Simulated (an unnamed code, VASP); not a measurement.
# One calculation of Mg, two programs

```
CELL_PARAMETERS angstrom
-1.77276 1.77276 1.77276
1.77276 -1.77276 1.77276
1.77276 1.77276 -1.77276
ATOMIC_POSITIONS crystal
Mg 0.00000 0.00000 0.00000
```

Alike in both runs: task single point; functional PBE; k mesh 8 × 8 × 8; occupations gaussian, width 0.1 eV; no spin polarisation.

|  | VASP | unnamed code |
| --- | --- | --- |
| version | VASP 6.6.1 | unnamed code |
| potentials or method | VASP PAW PBE potentials, release 64 (Mg) | scalar-relativistic, plane waves, PAW |
| plane-wave cutoff (eV) | 600 | 420 |
| valence electrons in the cell | 2 | 10 |

```csv
,VASP,unnamed code,unnamed code less VASP
gap on the k mesh at the Fermi level (eV),none,none,-
pressure (GPa),0.8,0.9,+0.13
```

A gap of «none» marks a metal or a gap that the smearing closes. The functional is the same, so the differences come from potentials, cutoffs and numerics. VASP's potentials hold 2 valence electrons a cell and the unnamed code's 10, so a difference there can come from the potentials and not from the codes.
